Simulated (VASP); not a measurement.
Crystal: TaTe.

```
Ta Te
1.0
     0.00000    2.93070    2.93070
     2.93070    0.00000    2.93070
     2.93070    2.93070    0.00000
Ta Te
1 1
Direct
  0.00000 0.00000 0.00000
  0.50000 0.50000 0.50000
```

- Program: VASP 6.6.1
- Task: relaxation of cell and atoms
- Functional: PBE
- Potentials or basis: VASP PAW PBE potentials, release 64 (Ta_pv, Te)
- Cutoff: 500 eV
- k mesh: 6 × 6 × 6
- Occupations: gaussian, width 0.1 eV
- Spin: no spin polarisation

At the start: pressure -7.9 GPa; volume 25.17 Å³/atom.

Task: Where does the relaxation end?

Result: Over 3 steps the energy falls by 57.9 meV/atom and the volume is 23.06 Å³/atom (-8.4 %); space group Fm-3m (No. 225, to 0.1 Å) before and after.

Step by step:
```
step  energy change (eV)  largest force (eV/Å)  pressure (GPa)  volume (Å³)
   1              0.0000                0.0000           -7.87        50.34
   2              0.0382                0.0000           12.87        41.86
   3             -0.1158                0.0000           -0.19        46.11
```

Final structure:
```cif
data_structure
_symmetry_space_group_name_H-M 'P 1'
_symmetry_Int_Tables_number 1
_cell_length_a 4.0252
_cell_length_b 4.0252
_cell_length_c 4.0252
_cell_angle_alpha 60.000
_cell_angle_beta 60.000
_cell_angle_gamma 60.000
_cell_volume 46.11
loop_
_atom_site_label
_atom_site_type_symbol
_atom_site_fract_x
_atom_site_fract_y
_atom_site_fract_z
_atom_site_occupancy
Ta1 Ta 0.00000 0.00000 0.00000 1
Te1 Te 0.50000 0.50000 0.50000 1
```

Caveat: the highest band is partly filled, so the run has too few bands.

Timing: the PBE cell relaxation behind this (2 atoms in its input) needed 29 s (wall time) on one MPI rank of Intel Xeon (Emerald Rapids). The command was `mpirun -np 1 vasp_std > vasp.out`. The host was shared with other jobs.
